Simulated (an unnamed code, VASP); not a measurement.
**AlGa2N3 in VASP and in the unnamed code**

```
Al Ga N
1.0
     3.40267    0.00000    0.00000
    -1.70134    2.94680    0.00000
     0.00000    0.00000    8.33481
Al Ga N
1 2 3
Direct
  0.66667 0.33333 0.33333
  0.00000 0.00000 0.00000
  0.33333 0.66667 0.66667
  0.33333 0.66667 0.91667
  0.66667 0.33333 0.58333
  0.00000 0.00000 0.25000
```

Alike in both runs: task relaxation of cell and atoms; functional PBE; k mesh 6 × 6 × 2; occupations gaussian, width 0.1 eV; no spin polarisation.

|  | VASP | unnamed code |
| --- | --- | --- |
| version | VASP 6.6.1 | unnamed code |
| potentials or method | VASP PAW PBE potentials, release 64 (Al, Ga_d, N), cutoff 600 eV | scalar-relativistic, plane waves, PAW |
| valence electrons in the cell | 44 | 44 |

|  | VASP | unnamed code | unnamed code less VASP |
| --- | --- | --- | --- |
| gap on the k mesh at the Fermi level, each at its own relaxed structure (eV) | 2.15 | 2.13 | -0.025 |
| relaxed volume (Å³/atom) | 11.38 | 11.41 | +0.029 |
| relaxed cell length with the largest relative difference (Å) | 3.181 | 3.184 | +0.0028 |

Noted on VASP's run: the volume moved by over 15 %.

How long it took:

- unnamed code: 47 s of wall time on 1 thread of an Intel Xeon at 2.5 GHz (Skylake/Cascade Lake), started by `dft run input.yaml --threads 1 --pin off --max-ram 2560MiB --backend cpu --events-out ev --progress --plain --runs-dir out`.

Each run was timed once on a host shared with other jobs, which can slow it. The unnamed code's time covers its whole relaxation, of 7 steps. The unnamed code was a development build. These times show the scale of the cost.
